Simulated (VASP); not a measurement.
# CdS (P6_3mc) in VASP: further runs, part 2 of 2

VASP 6.6.1.

**5. Single point, r2SCAN (strain +0.000 along x and y, +0.050 along z)**

The input, POSCAR:

```
CdS
1.0
    4.1347992034      0.0000000000      0.0000000000
   -2.0673996017      3.5808411497      0.0000000000
    0.0000000000      0.0000000000      7.0864500000
Cd S
2 2
Direct
    0.3333333333      0.6666666667      0.0000000000
    0.6666666667      0.3333333333      0.5000000000
    0.3333333333      0.6666666667      0.3850000000
    0.6666666667      0.3333333333      0.8850000000
```

The input, INCAR.step1:

```
PREC     = Accurate       # precision mode
ENCUT    = 520            # plane-wave cutoff, eV
ISMEAR   = 0              # smearing method
SIGMA    = 0.05           # smearing width, eV
LREAL    = F              # projectors in reciprocal space
LASPH    = T              # aspherical terms in the spheres
NELM     = 60             # most SCF steps
NBANDS   = 26             # bands
GGA      = PE             # functional
ALGO     = Normal         # electronic algorithm
EDIFF    = 1E-4           # SCF threshold, eV
LWAVE    = T              # write WAVECAR
LCHARG   = F              # write CHGCAR
```

The input, INCAR.step2:

```
PREC     = Accurate       # precision mode
ENCUT    = 520            # plane-wave cutoff, eV
EDIFF    = 1E-7           # SCF threshold, eV
ISMEAR   = 0              # smearing method
SIGMA    = 0.05           # smearing width, eV
LREAL    = F              # projectors in reciprocal space
LASPH    = T              # aspherical terms in the spheres
NELM     = 60             # most SCF steps
ALGO     = Normal         # electronic algorithm
ISIF     = 2              # what is computed and relaxed
LWAVE    = F              # write WAVECAR
LCHARG   = F              # write CHGCAR
METAGGA  = R2SCAN         # meta-GGA
LMIXTAU  = T            
NBANDS   = 26             # bands
ISTART   = 1
```

The input, KPOINTS:

```
Automatic mesh
0
Gamma
  12 12 4
```

Potentials or basis: VASP PAW PBE potentials, release 64 (Cd, S).

Launch:

```console
$ cat potpaw_PBE.64/Cd/POTCAR potpaw_PBE.64/S/POTCAR > POTCAR
$ cp INCAR.step1 INCAR
$ mpirun -np 1 vasp_std > vasp.out
$ cp INCAR.step2 INCAR
$ mpirun -np 1 vasp_std > vasp.out
```

OUTCAR:

```text
PREC = Accurate
   ENCUT = 520
   EDIFF = 1E-7
   ISMEAR = 0
   LREAL = F
   LASPH = T
   NELM = 60
   ISIF = 2
   METAGGA = R2SCAN
   ISTART = 1

 ion  position               nearest neighbor table
   1  0.333  0.667  0.000-   4 2.52   4 2.52   4 2.52   3 2.73
   2  0.667  0.333  0.500-   3 2.52   3 2.52   3 2.52   4 2.73
   3  0.333  0.667  0.385-   2 2.52   2 2.52   2 2.52   1 2.73
   4  0.667  0.333  0.885-   1 2.52   1 2.52   1 2.52   2 2.73

  LATTYP: Found a hexagonal cell.
 ALAT       =     4.1347992034
[... 889 lines left out ...]
     25       8.7707      0.00000
     26      10.2746      0.00000

 [... further k-points ...]
[... 5 lines left out ...]
  --------------------------------------------------------------------------------------
  -------------------------------------------------------------------------------------
  Total        0.6053929      0.6053929     -2.9687629      0.0000000      0.0000000      0.0000000
  in kB        9.2444203      9.2444203    -45.3333573      0.0000000      0.0000000      0.0000000
  external PRESSURE =      -8.9481723 kB  Pullay stress =       0.0000000 kB

 VOLUME and BASIS-vectors are now :
 -----------------------------------------------------------------------------
  energy-cutoff  :      520.00
  volume of cell :      104.92
      direct lattice vectors                 reciprocal lattice vectors
     4.134799203  0.000000000  0.000000000     0.241849713  0.139631997  0.000000000
    -2.067399602  3.580841150  0.000000000     0.000000000  0.279263994  0.000000000
     0.000000000  0.000000000  7.086450000     0.000000000  0.000000000  0.141114380

 POSITION                                       TOTAL-FORCE (eV/Angst)
 -----------------------------------------------------------------------------------
     -0.00000      2.38723      0.00000        -0.000000      0.000000      0.408762
      2.06740      1.19361      3.54323         0.000000     -0.000000      0.408762
     -0.00000      2.38723      2.72828        -0.000000     -0.000000     -0.408762
      2.06740      1.19361      6.27151         0.000000     -0.000000     -0.408762
 -----------------------------------------------------------------------------------
    total drift:                               -0.000000     -0.000000     -0.002348

  FREE ENERGIE OF THE ION-ELECTRON SYSTEM (eV)
  ---------------------------------------------------
  free  energy   TOTEN  =       -59.2773772091 eV

  energy  without entropy=      -59.2773772091  energy(sigma->0) =      -59.27737721
```

OUTCAR.step1:

```text
PREC = Accurate
   ENCUT = 520
   ISMEAR = 0
   LREAL = F
[... 928 lines left out ...]
     -0.00000      2.38723      0.00000         0.000000     -0.000000      0.405783
      2.06740      1.19361      3.54323        -0.000000      0.000000      0.405783
     -0.00000      2.38723      2.72828         0.000000      0.000000     -0.405783
      2.06740      1.19361      6.27151        -0.000000     -0.000000     -0.405783
 -----------------------------------------------------------------------------------
    total drift:                               -0.000000     -0.000000     -0.001105

  FREE ENERGIE OF THE ION-ELECTRON SYSTEM (eV)
  ---------------------------------------------------
  free  energy   TOTEN  =       -12.2109055912 eV

  energy  without entropy=      -12.2109055912  energy(sigma->0) =      -12.21090559
```

Wall time 4.8 min (1 thread of Intel Xeon Platinum 8559C (Emerald Rapids), shared host); peak memory 0.32 GiB.

What came out:

```
Free energy            : -59.2774 eV
Pressure               : -0.9 GPa
Largest force          : 0.409 eV/Å
Band gap on the k mesh : 1.50 eV
```

Forces on the atoms (eV/Å):
```
Cd   0.000  0.000  0.409
Cd   0.000  0.000  0.409
S    0.000  0.000 -0.409
S    0.000  0.000 -0.409
```

Stress tensor (GPa, compression positive):
```
 0.92  0.00  0.00
 0.00  0.92  0.00
 0.00  0.00 -4.53
```

Caveat: the cell differs from its parent crystal (strain +0.000 along x and y, +0.050 along z); the stress differs along the axes, from -5 to 1 GPa; the PAW data sets were made with another functional, which shifts forces and pressure a little.

**6. Summary**

| cell | gap on the mesh (eV) | pressure (GPa) | largest force (eV/Å) |
| --- | --- | --- | --- |
| a = 4.238, b = 4.238, c = 6.412 Å, angles 90.0, 90.0, 120.0°, 4 atoms | 1.64 | 1.6 | 0.38 |
| a = 4.135, b = 4.135, c = 6.918 Å, angles 90.0, 90.0, 120.0°, 4 atoms | 1.59 | 0.2 | 0.37 |
| a = 4.342, b = 4.342, c = 6.412 Å, angles 90.0, 90.0, 120.0°, 4 atoms | 1.50 | -1.0 | 0.50 |
| a = 4.135, b = 4.135, c = 7.086 Å, angles 90.0, 90.0, 120.0°, 4 atoms | 1.50 | -0.9 | 0.41 |

Alike in all rows: task single point; level r2SCAN; potentials or basis VASP PAW PBE potentials, release 64 (Cd, S); no spin polarisation; k mesh 12 × 12 × 4; cutoff (eV) 520; smearing gaussian 0.05 eV.

Caveats: the PAW data sets were made with another functional, which shifts forces and pressure a little; the stress differs along the axes, from -0 to 6 GPa (at least some runs); the stress differs along the axes, from -4 to 4 GPa (at least some runs); the stress differs along the axes, from -5 to 1 GPa (at least some runs).

Absolute energies hang on the potentials; compare differences alone.
